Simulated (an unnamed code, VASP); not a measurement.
**One calculation of CsCl, two programs**

```
Cs Cl
1.0
     4.12300    0.00000    0.00000
     0.00000    4.12300    0.00000
     0.00000    0.00000    3.95808
Cs Cl
1 1
Direct
  0.00000 0.00000 0.00000
  0.50000 0.50000 0.50000
```

Change from the starting cell: strain +0.000 along x and y, -0.040 along z, atoms carried along.

Alike in both runs: task single point; functional r2SCAN; k mesh 6 × 6 × 6; occupations gaussian, width 0.05 eV; no spin polarisation.

|  | VASP | unnamed code |
| --- | --- | --- |
| version | VASP 6.6.1 | unnamed code |
| potentials or method | VASP PAW PBE potentials, release 64 (Cs_sv, Cl), cutoff 520 eV | scalar-relativistic, plane waves, PAW |
| valence electrons in the cell | 16 | 16 |

```tsv
	VASP	unnamed code	unnamed code less VASP
gap on the k mesh at the Fermi level (eV)	5.70	5.70	+0.004
least direct gap on the mesh (eV)	5.70	5.70	+0.004
pressure (GPa)	1.2	1.1	-0.04
traceless stress, the component that is largest in VASP (GPa)	0.83	0.82	-0.005
```

VASP's potentials were made for PBE, not for r2SCAN. With one functional, cell and mesh, what is left measures potentials, basis and numerics.

Spin-orbit coupling is off throughout.

Cost of the runs:

- unnamed code: 7.7 s of wall time on 1 thread of an Arm Neoverse V1, started by `dft run input.yaml --threads 1 --pin off --max-ram 2560MiB --backend cpu --events-out ev --progress --plain --runs-dir out`.

Each run was timed once on a shared host, so it is rough. A time includes anything else that the run computed. The unnamed code was a development build.
